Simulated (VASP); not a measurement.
The system is ErBe.

```
Er Be
1.0
     0.00000    2.57680    2.57680
     2.57680    0.00000    2.57680
     2.57680    2.57680    0.00000
Er Be
1 1
Direct
  0.50000 0.50000 0.50000
  0.00000 0.00000 0.00000
```

The cell was generated, and may not be a known phase.

* Program: VASP 6.6.1
* Task: relaxation of cell and atoms
* Functional: PBE
* Potentials or basis: VASP PAW PBE potentials, release 64 (Er, Be)
* Cutoff: 600 eV
* k mesh: 7 × 7 × 7
* Occupations: gaussian, width 0.2 eV
* Spin: no spin polarisation

At the start: pressure 21.3 GPa; volume 17.11 Å³/atom.

Task: How do energy, volume and symmetry change on relaxing?

Result: Over 3 steps the energy falls by 370.0 meV/atom and the volume is 24.00 Å³/atom (+40.3 %); space group Fm-3m (No. 225, to 0.1 Å) before and after.

The path:
| step | energy change (eV) | largest force (eV/Å) | pressure (GPa) | volume (Å³) |
| --- | --- | --- | --- | --- |
| 1 | 0.0000 | 0.0000 | 21.34 | 34.22 |
| 2 | -0.7370 | 0.0000 | 0.92 | 46.79 |
| 3 | -0.7400 | 0.0000 | 0.13 | 48.00 |

Final structure:
```xyz
2
Lattice="0.0000 2.8845 2.8845 2.8845 0.0000 2.8845 2.8845 2.8845 0.0000" Properties=species:S:1:pos:R:3 pbc="T T T"
Er    2.8845    2.8845    2.8845
Be    0.0000    0.0000    0.0000
```

Caveat: the volume moved by over 15 % at a fixed basis, so the end points are rough; semilocal functionals describe open f shells poorly, which spoils levels, moments and volumes.

Timing: the PBE cell relaxation behind this (2 atoms in its input) took 6.8 min (wall time) on one MPI rank of Intel Xeon (Emerald Rapids). Launch command: `mpirun -np 1 vasp_std > vasp.out`. The host was shared with other jobs, which can slow a run.
